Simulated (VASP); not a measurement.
# ZnSe in VASP: notebook, part 2 of 2

VASP 6.6.1.

### Step 6. Relaxation of the atoms, PBE+D3(BJ) (biaxial strain -0.040)

File INCAR:

```
SYSTEM = ZnSe
PREC = Accurate ; ENCUT = 450
EDIFF = 1E-7 ; ISMEAR = 0
SIGMA = 0.02 ; LREAL = .FALSE.
LASPH = .TRUE. ; NELM = 120
ALGO = Normal ; ISIF = 2
LWAVE = .FALSE. ; LCHARG = .FALSE.
LDIPOL = .TRUE. ; IDIPOL = 3
DIPOL = 0.5 0.5 0.500 ; GGA = PE
IVDW = 12 ; IBRION = 2
NSW = 60 ; EDIFFG = -0.01
GGA_COMPAT = .FALSE. ; NELMIN = 4
NELMDL = -8
```

File KPOINTS:

```
regular mesh
0
G
  9 9 1
  0 0 0
```

File POSCAR:

```
ZnSe
1.0
    3.9023017406      0.0000000000      0.0000000000
   -1.9511508703      3.3794924405      0.0000000000
    0.0000000000      0.0000000000     28.0000000000
Zn Se
1 1
Direct
    0.3333333333      0.6666666667      0.5046207176
    0.6666666667      0.3333333333      0.4953792824
```

Potentials or basis: VASP PAW PBE potentials, release 64 (Zn, Se).

Command:

```bash
$ cat potpaw_PBE.64/Zn/POTCAR potpaw_PBE.64/Se/POTCAR > POTCAR
$ mpirun -np 1 vasp_std > vasp.out
```

OUTCAR:

```text
SYSTEM = ZnSe
   PREC = Accurate
   ENCUT = 450
   EDIFF = 1E-7
   ISMEAR = 0
   LREAL = .FALSE.
   LASPH = .TRUE.
   NELM = 120
   ISIF = 2
   GGA = PE
   IVDW = 12
   IBRION = 2
   NSW = 60
   EDIFFG = -0.01
   NELMIN = 4
   NELMDL = -8
 IVDW          = 12

 ion  position               nearest neighbor table
   1  0.333  0.667  0.505-   2 2.27   2 2.27   2 2.27
   2  0.667  0.333  0.495-   1 2.27   1 2.27   1 2.27

  LATTYP: Found a hexagonal cell.
 ALAT       =     3.9023017406
 C/A-ratio  =     7.1752524180

  Lattice vectors:

 A1 = (   3.9023017406,   0.0000000000,   0.0000000000)
 A2 = (  -1.9511508703,   3.3794924405,   0.0000000000)
 A3 = (   0.0000000000,   0.0000000000,  28.0000000000)

Analysis of symmetry for initial positions (statically):
=====================================================================
 Subroutine PRICEL returns:
 Original cell was already a primitive cell.

 Routine SETGRP: Setting up the symmetry group for a
 hexagonal supercell.

 Subroutine GETGRP returns: Found  6 space group operations
 (whereof  6 operations were pure point group operations)
 out of a pool of 24 trial point group operations.

The static configuration has the point symmetry C_3v.

Analysis of symmetry for dynamics (positions and initial velocities):
=====================================================================
 Subroutine PRICEL returns:
 Original cell was already a primitive cell.

 Routine SETGRP: Setting up the symmetry group for a
 hexagonal supercell.

 Subroutine GETGRP returns: Found  6 space group operations
 (whereof  6 operations were pure point group operations)
 out of a pool of 24 trial point group operations.

The dynamic configuration has the point symmetry C_3v.

 Subroutine INISYM returns: Found  6 space group operations
 (whereof  6 operations are pure point group operations),
 and found     1 'primitive' translations
[... 111 lines left out ...]
   LEPSILON=     F    determine dielectric tensor
   LRPA    =     F    only Hartree local field effects (RPA)
 conjugate gradient relaxation of ions
 non-spin polarized calculation
 Gauss-broadening in eV      SIGMA  =   0.02
  energy-cutoff  :      450.00
  volume of cell :      369.26
 maximum number of plane-waves:      8065
 NGX is ok and might be reduce to    28
   NGX = 13   NGY = 13   NGZ = 97

 dipolmoment           0.000000      0.000000      0.000002 electrons x Angstroem

--------------------------------------- Ionic step        1  -------------------------------------------

 number of electron      18.0000017 magnetization

 Free energy of the ion-electron system (eV)
  ---------------------------------------------------
  ext. energy  EPLUGINS =         0.00000000
  ---------------------------------------------------
  free energy    TOTEN  =        -5.37811245 eV

  energy without entropy =       -5.37811245  energy(sigma->0) =       -5.37811245

------------------------ aborting loop because EDIFF is reached ----------------------------------------

 Edisp (eV)   -0.29966

 E8    (eV) :    -0.1348
[... 231 lines left out ...]
--------------------------------------- Ionic step        7  -------------------------------------------

 number of electron      18.0000014 magnetization

 dipolmoment           0.000000      0.000000     -0.083933 electrons x Angstroem

 Free energy of the ion-electron system (eV)
  ---------------------------------------------------
  ext. energy  EPLUGINS =         0.00000000
  ---------------------------------------------------
  free energy    TOTEN  =        -5.42480417 eV

  energy without entropy =       -5.42480417  energy(sigma->0) =       -5.42480417

 E-fermi :  -4.3898     XC(G=0):  -1.5548

 val. band max:       -4.4960916727   @ k =   0.0000   0.0000   0.0000
 cond. band min:      -2.2833745915   @ k =   0.0000   0.0000   0.0000
 fundamental gap:      2.2127170812
 Fermi energy:        -4.3898368913

 k-point     1 :       0.0000    0.0000    0.0000
  band No.  band energies     occupation
      1     -17.3099      2.00000
      2     -11.1871      2.00000
      3     -11.1871      2.00000
      4     -10.7286      2.00000
      5     -10.7198      2.00000
      6     -10.7198      2.00000
      7      -6.8279      2.00000
      8      -4.4961      2.00000
      9      -4.4961      2.00000
     10      -2.2834      0.00000
     11      -0.4114      0.00000
     12       0.4421      0.00000
     13       0.9395      0.00000
[... 164 lines left out ...]
      2     -10.9412      2.00000
      3     -10.9153      2.00000
      4     -10.8107      2.00000
      5     -10.7498      2.00000
      6     -10.3571      2.00000
      7      -9.0477      2.00000
      8      -7.6447      2.00000
      9      -5.1167      2.00000
     10      -1.0978      0.00000
     11       1.7600      0.00000
     12       2.9082      0.00000
     13       3.1819      0.00000

------------------------ aborting loop because EDIFF is reached ----------------------------------------

 vacuum level on the upper side and lower side of the slab       (xc-potential included)        -0.571         0.557

 Edisp (eV)   -0.29821

 E8    (eV) :    -0.1341

  FORCE on cell =-STRESS in cart. coord.  units (eV):
  Direction    XX          YY          ZZ          XY          YZ          ZX
  --------------------------------------------------------------------------------------
  -------------------------------------------------------------------------------------
  Total       2.13364     2.13364    -0.02625     0.00000    -0.00000     0.00000
  in kB       9.25767     9.25767    -0.11390     0.00000    -0.00000     0.00000
  external pressure =        6.13 kB  Pullay stress =        0.00 kB
[... 17 lines left out ...]
  FREE ENERGIE OF THE ION-ELECTRON SYSTEM (eV)
  ---------------------------------------------------
  free  energy   TOTEN  =        -5.7230148576 eV

  energy  without entropy=       -5.7230148576  energy(sigma->0) =       -5.72301486

 reached required accuracy - stopping structural energy minimisation

 vacuum level on the upper side and lower side of the slab         0.247         1.398
```

Wall time 13 min (1 thread of Intel Xeon 8259CL, shared host); peak memory 0.45 GiB.

Results:

```
Free energy                  : -5.7230 eV
Energy gained by relaxing    : 22.6 meV/atom
Ionic steps                  : 7
Largest force after relaxing : 0.004 eV/Å
Band gap on the k mesh       : 2.21 eV
Dispersion energy per atom   : -0.149 eV
```

Forces on the atoms (eV/Å):
```
Zn   0.000  0.000 -0.004
Se   0.000  0.000  0.004
```

The path:
```csv
step,energy change (eV),largest force (eV/Å),pressure (GPa)
1,0.0000,0.2251,0.99
2,-0.0049,0.2280,0.97
3,-0.0196,0.2184,0.90
4,-0.0420,0.1010,0.72
5,0.0025,0.5230,0.25
6,-0.0449,0.0362,0.65
7,-0.0452,0.0042,0.61
```

Final structure:
```xyz
2
Lattice="3.9023 0.0000 0.0000 -1.9512 3.3795 0.0000 0.0000 0.0000 28.0000" Properties=species:S:1:pos:R:3 pbc="T T T"
Zn    0.0000    2.2530   14.2701
Se    1.9512    1.1265   13.7299
```

Levels at points of the mesh, in eV from the valence-band top:
```
           k point  band 6  band 7  band 8  band 9  band 10  band 11  band 12  band 13
(0.00, 0.00, 0.00)   -6.22   -2.33    0.00    0.00     2.21     4.08     4.94     5.44
```

Caveat: the cell differs from its parent crystal (biaxial strain -0.040).

### Step 7. Summary

| task | level | cell | cutoff (eV) | gap on the mesh (eV) | largest force (eV/Å) |
| --- | --- | --- | --- | --- | --- |
| single point | PBE+D3(BJ) | a = 3.902, b = 3.902, c = 28.000 Å, angles 90.0, 90.0, 120.0°, 2 atoms, atomic positions A | 400 | 2.22 | 0.02 |
| single point | PBE+D3(BJ) | a = 3.984, b = 3.984, c = 28.000 Å, angles 90.0, 90.0, 120.0°, 2 atoms, atomic positions B | 400 | 2.09 | 0.02 |
| single point | PBE+D3(BJ) | a = 4.065, b = 4.065, c = 28.000 Å, angles 90.0, 90.0, 120.0°, 2 atoms, atomic positions C | 400 | 1.88 | 0.01 |
| single point | r2SCAN | a = 4.065, b = 4.065, c = 28.000 Å, angles 90.0, 90.0, 120.0°, 2 atoms, atomic positions C | 440 | 2.44 | 0.11 |
| relaxation of the atoms | PBE+D3(BJ) | atoms relaxed from a = 3.902, b = 3.902, c = 28.000 Å, angles 90.0, 90.0, 120.0°, 2 atoms, atomic positions C | 450 | 2.21 | - |

Alike in all rows: potentials or basis VASP PAW PBE potentials, release 64 (Zn, Se); no spin polarisation; k mesh 9 × 9 × 1; smearing gaussian 0.02 eV.

Caveats: the PAW data sets were made with another functional, which shifts forces and pressure a little (at least some runs).

Absolute energies hang on the potentials; compare differences alone.
